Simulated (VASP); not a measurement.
# LiSc12 (a cell with a defect) in VASP: further runs

The runs below take LiSc12 (a cell with a defect) through single point, with PBE.

Program: VASP 6.6.1. These are calculated values, not measurements. Logs are shortened: lines on timing, memory, paths and dates and some standing lists are left out, and cuts for length are marked.

### 1 The cell of the first run

The cell holds a defect, 13 atoms: a = 6.620 Å, b = 9.930 Å, c = 5.276 Å, α = 90.00°, β = 90.00°, γ = 120.00°.

### 2 Single point, PBE

Input file INCAR:

```
SYSTEM = LiSc12
PREC = Accurate
ENCUT = 520
EDIFF = 1E-7
ISMEAR = -1
SIGMA = 0.15
LREAL = .False.
LASPH = .True.
NELM = 80
ALGO = Normal
ISIF = 2
LWAVE = .False.
LCHARG = .False.
GGA = PE
NBANDS = 80
```

Input file KPOINTS:

```
Automatic mesh
0
Gamma
  3 2 3
  0 0 0
```

Input file POSCAR:

```
LiSc12
1.0
    6.6200000000      0.0000000000      0.0000000000
   -4.9650000000      8.5996320000      0.0000000000
    0.0000000000      0.0000000000      5.2761400000
Sc Li
12 1
Direct
    0.0107819006     -0.0069066277      0.0049217998
    0.1660464050      0.2026173457      0.5091446857
    0.0217036287      0.3301688852      0.0108283307
    0.1839221381      0.5595870421      0.5226865818
    0.0102662864      0.6547914336      0.0249568702
    0.2384673372      0.9124552042      0.4813017182
    0.5203505889     -0.0037544622     -0.0155676483
    0.6915212481      0.2199239285      0.4974993142
    0.5029949652      0.3139231242     -0.0006294068
    0.6283599344      0.4951785742      0.4942047969
    0.5067375294      0.6573694687      0.0196762937
    0.6659583768      0.9062966793      0.4814492386
   -0.1567304387      0.7587638044      0.5907931255
```

Potentials or basis: VASP PAW PBE potentials, release 64 (Sc_sv, Li_sv).

Launch:

```
cat potpaw_PBE.64/Sc_sv/POTCAR potpaw_PBE.64/Li_sv/POTCAR > POTCAR
mpirun -np 1 vasp_std > vasp.out
```

OUTCAR:

```text
SYSTEM = LiSc12
   PREC = Accurate
   ENCUT = 520
   EDIFF = 1E-7
   ISMEAR = -1
   LREAL = .False.
   LASPH = .True.
   NELM = 80
   ISIF = 2
   GGA = PE

 ion  position               nearest neighbor table
   1  0.011  0.993  0.005-  13 2.97   2 3.18  12 3.21   2 3.21   9 3.22   6 3.23   7 3.26   3 3.31
                            11 3.34   5 3.36   7 3.36  12 3.41   6 3.43
   2  0.166  0.203  0.509-  10 2.99  12 3.15   6 3.15   1 3.18   1 3.21   9 3.23   8 3.23   3 3.26
                             3 3.28   9 3.31   8 3.40
   3  0.022  0.330  0.011-   8 3.19  11 3.23   4 3.24   2 3.26   5 3.26   9 3.27   2 3.28   8 3.30
                             1 3.31   7 3.32   4 3.35   9 3.36
   4  0.184  0.560  0.523-   5 3.19  11 3.21   5 3.21  11 3.24   3 3.24  10 3.31   8 3.32  12 3.33
                             3 3.35   6 3.35  10 3.41
   5  0.010  0.655  0.025-  13 2.95   4 3.19   4 3.21   3 3.26  11 3.27   6 3.28  10 3.32  11 3.35
                             1 3.36   9 3.37   7 3.39
   6  0.238  0.912  0.481-  13 2.35  12 2.86   8 3.03   7 3.08   7 3.11   2 3.15   1 3.23   5 3.28
                             4 3.35   1 3.43
   7  0.520  0.996  0.984-  12 3.08   6 3.08  12 3.10   6 3.11   8 3.21   9 3.21   1 3.26   3 3.32
                             8 3.32  11 3.33   1 3.36   5 3.39
   8  0.692  0.220  0.497-  10 2.96   6 3.03  12 3.03   3 3.19   7 3.21   2 3.23   9 3.24   9 3.26
                             3 3.30   4 3.32   7 3.32   2 3.40
   9  0.503  0.314  0.999-  10 3.04  10 3.09   7 3.21   1 3.22   2 3.23   8 3.24   8 3.26   3 3.27
                             2 3.31   3 3.36   5 3.37  11 3.40
  10  0.628  0.495  0.494-  13 2.33   8 2.96   2 2.99   9 3.04   9 3.09  11 3.29   4 3.31   5 3.32
                             4 3.41
  11  0.507  0.657  0.020-  13 2.98   4 3.21   3 3.23   4 3.24  12 3.25   5 3.27  10 3.29   7 3.33
                             1 3.34   5 3.35   9 3.40
  12  0.666  0.906  0.481-  13 2.36   6 2.86   8 3.03   7 3.08   7 3.10   2 3.15   1 3.21  11 3.25
                             4 3.33   1 3.41
  13  0.843  0.759  0.591-  10 2.33   6 2.35  12 2.36   5 2.95   1 2.97  11 2.98

  LATTYP: Found a simple monoclinic cell.
 ALAT       =     6.6200000000
 B/A-ratio  =     0.7970000000
 C/A-ratio  =     1.3228756170
 COS(beta)  =    -0.1889822420

  Lattice vectors:

 A1 = (   6.6200000000,   0.0000000000,   0.0000000000)
 A2 = (   0.0000000000,   0.0000000000,   5.2761400000)
 A3 = (  -1.6550000000,  -8.5996320000,   0.0000000000)

Analysis of symmetry for initial positions (statically):
=====================================================================
 Subroutine PRICEL returns:
 Original cell was already a primitive cell.

 Routine SETGRP: Setting up the symmetry group for a
 simple monoclinic supercell.

 Subroutine GETGRP returns: Found  1 space group operations
 (whereof  1 operations were pure point group operations)
 out of a pool of  4 trial point group operations.

The static configuration has the point symmetry C_1 .

Analysis of symmetry for dynamics (positions and initial velocities):
=====================================================================
 Subroutine PRICEL returns:
 Original cell was already a primitive cell.

 Routine SETGRP: Setting up the symmetry group for a
 simple monoclinic supercell.

 Subroutine GETGRP returns: Found  1 space group operations
 (whereof  1 operations were pure point group operations)
 out of a pool of  4 trial point group operations.

The dynamic configuration has the point symmetry C_1 .

 Subroutine INISYM returns: Found  1 space group operations
 (whereof  1 operations are pure point group operations),
 and found     1 'primitive' translations

----------------------------------------------------------------------------------------

                                     Primitive cell

  volume of cell :     300.3683

  direct lattice vectors                    reciprocal lattice vectors
     6.620000000  0.000000000  0.000000000     0.151057402  0.087213034  0.000000000
    -4.965000000  8.599632000  0.000000000     0.000000000  0.116284046  0.000000000
     0.000000000  0.000000000  5.276140000     0.000000000  0.000000000  0.189532499

  length of vectors
     6.620000000  9.929999775  5.276140000     0.174426065  0.116284046  0.189532499
[... 68 lines left out ...]
|     Results are often still useful ...                                      |
|                                                                             |
 -----------------------------------------------------------------------------

 Subroutine IBZKPT returns following result:
 ===========================================

 Found     10 irreducible k-points:

 Following reciprocal coordinates:
            Coordinates               Weight
  0.000000  0.000000  0.000000      1.000000
  0.333333  0.000000  0.000000      2.000000
  0.000000  0.500000  0.000000      1.000000
  0.333333  0.500000  0.000000      2.000000
  0.000000  0.000000  0.333333      2.000000
  0.333333  0.000000  0.333333      2.000000
 -0.333333 -0.000000  0.333333      2.000000
  0.000000  0.500000  0.333333      2.000000
  0.333333  0.500000  0.333333      2.000000
 -0.333333  0.500000  0.333333      2.000000
   k-points           NKPTS =     10   k-points in BZ     NKDIM =     10   number of bands    NBANDS=     80
   number of dos      NEDOS =    301   number of ions     NIONS =     13
   total plane-waves  NPLWV = 160000
   dimension x,y,z NGX =    50 NGY =   80 NGZ =   40
   dimension x,y,z NGXF=   100 NGYF=  160 NGZF=   80
   ions per type =              12   1
   NGX,Y,Z   is equivalent  to a cutoff of  12.56, 13.39, 12.60 a.u.
   NGXF,Y,Z  is equivalent  to a cutoff of  25.11, 26.79, 25.21 a.u.
 SYSTEM =  LiSc12
   PREC   = accura    normal or accurate (medium, high low for compatibility)
   ISTART =      0    job   : 0-new  1-cont  2-samecut
   ICHARG =      2    charge: 1-file 2-atom 10-const
   ISPIN  =      1    spin polarized calculation?
   LNONCOLLINEAR =      F non collinear calculations
   LSORBIT =      F    spin-orbit coupling
   LASPH  =      T    aspherical Exc in radial PAW
   ENCUT  =  520.0 eV  38.22 Ry    6.18 a.u.  12.31 18.46  9.81*2*pi/ulx,y,z
   NELM   =     80;   NELMIN=  2; NELMDL= -5     # of ELM steps
   EDIFF  = 0.1E-06   stopping-criterion for ELM
   LREAL  =      F    real-space projection
   EDIFFG = 0.1E-05   stopping-criterion for IOM
   NSW    =      0    number of steps for IOM
   IBRION =     -1    ionic relax: 0-MD 1-quasi-New 2-CG
   NFREE  =      0    steps in history (QN), initial steepest desc. (CG)
   ISIF   =      2    stress and relaxation
   ISYM   =      2    0-nonsym 1-usesym 2-fastsym
   POTIM  = 0.5000    time-step for ionic-motion
   TEBEG  =    0.0;   TEEND  =   0.0 temperature during run
   PSTRESS=    0.0 pullay stress
   NELECT =     135.0000    total number of electrons
   NUPDOWN=      -1.0000    fix difference up-down
   EMIN   =  10.00;   EMAX   =-10.00  energy-range for DOS
   EFERMI =   0.00;   METHOD = LEGACY
   ISMEAR =    -1;   SIGMA  =   0.15  broadening in eV -4-tet -1-fermi 0-gaus
   EFERMI_NEDOS =   21; number of points for ismear=-14 and -15
   IALGO  =     38    algorithm
   IMIX   =      4    mixing-type and parameters
     AMIX     =   0.40;   BMIX     =  1.00
     AMIX_MAG =   1.60;   BMIX_MAG =  1.00
  volume/ion in A,a.u.               =      23.11       155.92
  Fermi-wavevector in a.u.,A,eV,Ry     =   1.254011  2.369737 21.395756  1.572544
  Thomas-Fermi vector in A             =   2.387836
   LORBIT       =      0    0 simple, 1 ext, 2 COOP (PROOUT), +10 PAW based schemes
   GGA     = PE    functional components
   LHFCALC =     F    Hartree Fock is set to
   AEXX    =    0.0000 exact exchange contribution
   IVDW    =     0    specifies the selected vdW correction
   LEPSILON=     F    determine dielectric tensor
   LRPA    =     F    only Hartree local field effects (RPA)
 non-spin polarized calculation
  energy-cutoff  :      520.00
  volume of cell :      300.37
 maximum number of plane-waves:      8103
 NGX is ok and might be reduce to    50

 number of electron     134.9999998 magnetization

 Free energy of the ion-electron system (eV)
  ---------------------------------------------------
  ext. energy  EPLUGINS =         0.00000000
  ---------------------------------------------------
  free energy    TOTEN  =       -75.84948117 eV

  energy without entropy =      -74.30421948  energy(sigma->0) =      -75.07685033

 E-fermi :   3.7432     XC(G=0):  -9.9099

 val. band max:        3.7421830227   @ k =   0.0000   0.0000   0.3333
 cond. band min:       3.7477045170   @ k =   0.0000   0.5000   0.3333
 fundamental gap:      0.0055214944
 Fermi energy:         3.7432431904

 k-point     1 :       0.0000    0.0000    0.0000
  band No.  band energies     occupation
      1     -45.7456      2.00000
      2     -45.7032      2.00000
      3     -45.6850      2.00000
      4     -45.6482      2.00000
      5     -45.6349      2.00000
      6     -45.5558      2.00000
[... 809 lines left out ...]
     78       4.7716      0.00210
     79       4.8242      0.00148
 [bands above 79 left out]

------------------------ aborting loop because EDIFF is reached ----------------------------------------

  FORCE on cell =-STRESS in cart. coord.  units (eV):
  Direction    XX          YY          ZZ          XY          YZ          ZX
  --------------------------------------------------------------------------------------
  -------------------------------------------------------------------------------------
  Total        6.8603766      7.5637745      0.4278091      0.0700852     -0.1735496      0.0317093
  in kB       36.5935355     40.3454892      2.2819517      0.3738372     -0.9257206      0.1691388
  external PRESSURE =      26.4069921 kB  Pullay stress =       0.0000000 kB

 VOLUME and BASIS-vectors are now :
 -----------------------------------------------------------------------------
  energy-cutoff  :      520.00
  volume of cell :      300.37
      direct lattice vectors                 reciprocal lattice vectors
     6.620000000  0.000000000  0.000000000     0.151057402  0.087213034  0.000000000
    -4.965000000  8.599632000  0.000000000     0.000000000  0.116284046  0.000000000
     0.000000000  0.000000000  5.276140000     0.000000000  0.000000000  0.189532499

 POSITION                                       TOTAL-FORCE (eV/Angst)
 -----------------------------------------------------------------------------------
     -4.85933      8.54024      0.02597         0.002631     -0.000491     -0.002423
      0.09323      1.74243      2.68632         0.008637     -0.000647      0.000323
     -1.49561      2.83933      0.05713         0.003236      0.002034      0.003193
     -1.56079      4.81224      2.75777         0.000246     -0.011509      0.008143
     -3.18308      5.63097      0.13168        -0.011722     -0.002769     -0.000298
     -2.95169      7.84678      2.53942        -0.011990     -0.001754      0.002284
     -1.50164      8.56735      5.19400        -0.002970      0.003109     -0.000969
      3.48595      1.89126      2.62488        -0.005328     -0.004135     -0.002243
      1.77120      2.69962      5.27282         0.004982      0.002629      0.000362
      1.70118      4.25835      2.60749         0.001368      0.017057     -0.002701
      0.09076      5.65314      0.10381         0.004042      0.001554     -0.001898
     -0.09112      7.79382      2.54019         0.003359     -0.003123     -0.000197
      1.81518      6.52509      3.11711         0.003511     -0.001954     -0.003578
 -----------------------------------------------------------------------------------
    total drift:                               -0.000341     -0.000410      0.001089

  FREE ENERGIE OF THE ION-ELECTRON SYSTEM (eV)
  ---------------------------------------------------
  free  energy   TOTEN  =       -75.8494811737 eV

  energy  without entropy=      -74.3042194834  energy(sigma->0) =      -75.07685033
```

It took 9.9 min on 1 thread of AMD EPYC 7R13 (Zen 3), shared host; peak memory 0.44 GiB.

What came out:

```
Free energy            : -75.8495 eV
Largest force          : 0.017 eV/Å
Band gap on the k mesh : zero (an odd number of electrons rules out a gap without spin polarisation)
```

Forces on the atoms (eV/Å):
```
Sc   0.003  0.000 -0.002
Sc   0.009 -0.001  0.000
Sc   0.003  0.002  0.003
Sc   0.000 -0.012  0.008
Sc  -0.012 -0.003  0.000
Sc  -0.012 -0.002  0.002
Sc  -0.003  0.003 -0.001
Sc  -0.005 -0.004 -0.002
Sc   0.005  0.003  0.000
Sc   0.001  0.017 -0.003
Sc   0.004  0.002 -0.002
Sc   0.003 -0.003  0.000
Li   0.004 -0.002 -0.004
```

Caveat: the k points lie up to 0.40 Å⁻¹ apart, too coarse for converged energies and pressures of a metal; the cutoff is under 1.25 times the usual one of these potentials, so pressure, stress and relaxed cells hold a basis-set (Pulay) error.

### 3 Single point, PBE

Input file INCAR:

```
PREC = Accurate
ENCUT = 520
EDIFF = 1E-6
ISMEAR = -1
SIGMA = 0.15
LREAL = F
LASPH = T
NELM = 100
ALGO = Normal
ISIF = 2
LWAVE = F
LCHARG = T
GGA = PE
LELF = T
LVHAR = T
NBANDS = 80
```

Input file KPOINTS:

```
Automatic mesh
0
Gamma
  3 2 3
```

Input file POSCAR:

```
LiSc12
1.0
    6.6200000000      0.0000000000      0.0000000000
   -4.9650000000      8.5996320000      0.0000000000
    0.0000000000      0.0000000000      5.2761400000
Sc Li
12 1
Direct
    0.0120839996     -0.0066039098     -0.0054763031
    0.1677746686      0.2028404651      0.4901988067
    0.0230971648      0.3301668010     -0.0118149500
    0.1846735738      0.5590636479      0.4760539072
    0.0111298133      0.6545392104     -0.0259157175
    0.2391680519      0.9120963108      0.5184886067
    0.5214129832     -0.0035712035      0.0155648326
    0.6921442214      0.2197709636      0.5022677901
    0.5045164504      0.3143317416      0.0005175117
    0.6300373143      0.4957064789      0.5058835338
    0.5079017092      0.6573480452     -0.0203720974
    0.6671094387      0.9063956846      0.5186459089
   -0.1555602292      0.7590346543      0.4072203102
```

Potentials or basis: VASP PAW PBE potentials, release 64 (Sc_sv, Li_sv).

Launch:

```
cat potpaw_PBE.64/Sc_sv/POTCAR potpaw_PBE.64/Li_sv/POTCAR > POTCAR
mpirun -np 1 vasp_std > vasp.out
```

OUTCAR:

```text
PREC = Accurate
   ENCUT = 520
   EDIFF = 1E-6
   ISMEAR = -1
   LREAL = F
   LASPH = T
   NELM = 100
   ISIF = 2
   GGA = PE

 ion  position               nearest neighbor table
   1  0.012  0.993  0.995-  13 2.97   2 3.18  12 3.21   2 3.21   9 3.22   6 3.23   7 3.27   3 3.31
                            11 3.34   7 3.36   5 3.36  12 3.41
   2  0.168  0.203  0.490-  10 2.99  12 3.15   6 3.15   1 3.18   1 3.21   9 3.23   8 3.24   3 3.26
                             3 3.28   9 3.31   8 3.39
   3  0.023  0.330  0.988-   8 3.19  11 3.23   4 3.24   2 3.26   5 3.26   9 3.27   2 3.28   1 3.31
                             8 3.31   7 3.32   4 3.34   9 3.36
   4  0.185  0.559  0.476-   5 3.20  11 3.21   5 3.21  11 3.24   3 3.24  10 3.31   8 3.32  12 3.34
                             3 3.34   6 3.35  10 3.40
   5  0.011  0.655  0.974-  13 2.94   4 3.20   4 3.21   3 3.26  11 3.27   6 3.28  10 3.31  11 3.35
                             1 3.36   9 3.37   7 3.39
   6  0.239  0.912  0.518-  13 2.35  12 2.86   8 3.03   7 3.08   7 3.11   2 3.15   1 3.23   5 3.28
                             4 3.35
   7  0.521  0.996  0.016-  12 3.08   6 3.08  12 3.10   6 3.11   8 3.21   9 3.22   1 3.27   8 3.32
[... 1054 lines left out ...]

  FORCE on cell =-STRESS in cart. coord.  units (eV):
  Direction    XX          YY          ZZ          XY          YZ          ZX
  --------------------------------------------------------------------------------------
  -------------------------------------------------------------------------------------
  Total        6.8349765      7.5601658      0.4715149      0.0716967      0.1753966     -0.0262591
  in kB       36.4580502     40.3262407      2.5150800      0.3824334      0.9355730     -0.1400673
  external PRESSURE =      26.4331236 kB  Pullay stress =       0.0000000 kB

 VOLUME and BASIS-vectors are now :
 -----------------------------------------------------------------------------
  energy-cutoff  :      520.00
  volume of cell :      300.37
      direct lattice vectors                 reciprocal lattice vectors
     6.620000000  0.000000000  0.000000000     0.151057402  0.087213034  0.000000000
    -4.965000000  8.599632000  0.000000000     0.000000000  0.116284046  0.000000000
     0.000000000  0.000000000  5.276140000     0.000000000  0.000000000  0.189532499

 POSITION                                       TOTAL-FORCE (eV/Angst)
 -----------------------------------------------------------------------------------
     -4.85222      8.54284      5.24725         0.006636     -0.002433      0.001757
      0.10357      1.74435      2.58636        -0.002612     -0.006809      0.000158
     -1.48637      2.83931      5.21380        -0.003732     -0.002348      0.000559
     -1.55321      4.80774      2.51173         0.002614      0.006313      0.001447
     -3.17611      5.62880      5.13941        -0.002842      0.005278      0.002798
     -2.94527      7.84369      2.73562        -0.005313      0.002358      0.000639
     -1.49552      8.56892      0.08212        -0.003576     -0.005994     -0.002299
      3.49083      1.88995      2.65004         0.002807      0.004139      0.000618
      1.77924      2.70314      0.00273         0.004837      0.000753     -0.001071
      1.70966      4.26289      2.66911         0.001461      0.000084     -0.001981
      0.09858      5.65295      5.16865        -0.004421      0.004910     -0.000777
     -0.08399      7.79467      2.73645         0.004661     -0.005371     -0.001922
      1.82158      6.52742      2.14855        -0.000520     -0.000880      0.000075
 -----------------------------------------------------------------------------------
    total drift:                               -0.000120     -0.000236     -0.000683

  FREE ENERGIE OF THE ION-ELECTRON SYSTEM (eV)
  ---------------------------------------------------
  free  energy   TOTEN  =       -75.8495334753 eV

  energy  without entropy=      -74.3030643742  energy(sigma->0) =      -75.07629892
```

OSZICAR:

```text
N       E                     dE             d eps       ncg     rms          rms(c)
DAV:   1     0.316397404838E+04    0.31640E+04   -0.57225E+04  1608   0.180E+03
DAV:   2     0.185281272148E+03   -0.29787E+04   -0.29528E+04  2312   0.860E+02
DAV:   3    -0.632607147195E+02   -0.24854E+03   -0.24178E+03  2560   0.350E+02
[... 18 lines left out ...]
DAV:  22    -0.758495286955E+02   -0.20247E-05   -0.20438E-05  1064   0.502E-03    0.631E-04
DAV:  23    -0.758495303014E+02   -0.16059E-05   -0.16369E-05  1040   0.423E-03    0.441E-04
DAV:  24    -0.758495315956E+02   -0.12942E-05   -0.13033E-05  1040   0.357E-03    0.402E-04
DAV:  25    -0.758495326359E+02   -0.10402E-05   -0.10527E-05  1040   0.271E-03    0.178E-04
DAV:  26    -0.758495334753E+02   -0.83945E-06   -0.84499E-06  1040   0.245E-03
   1 F= -.75849533E+02 E0= -.75076299E+02  d E =-.154647E+01
```

Wall time 7.1 min (1 thread of AMD EPYC 7R13 (Zen 3), shared host); peak memory 0.45 GiB.

Results:

```yaml
Free_energy: -75.8495 eV
Largest_force: 0.007 eV/Å
Band_gap_on_the_k_mesh: zero (an odd number of electrons rules out a gap without spin polarisation)
```

Forces on the atoms (eV/Å):
```
Sc   0.007 -0.002  0.002
Sc  -0.003 -0.007  0.000
Sc  -0.004 -0.002  0.001
Sc   0.003  0.006  0.001
Sc  -0.003  0.005  0.003
Sc  -0.005  0.002  0.001
Sc  -0.004 -0.006 -0.002
Sc   0.003  0.004  0.001
Sc   0.005  0.001 -0.001
Sc   0.001  0.000 -0.002
Sc  -0.004  0.005 -0.001
Sc   0.005 -0.005 -0.002
Li  -0.001 -0.001  0.000
```

Caveat: the k points lie up to 0.40 Å⁻¹ apart, too coarse for converged energies and pressures of a metal; the cutoff is under 1.25 times the usual one of these potentials, so pressure, stress and relaxed cells hold a basis-set (Pulay) error.
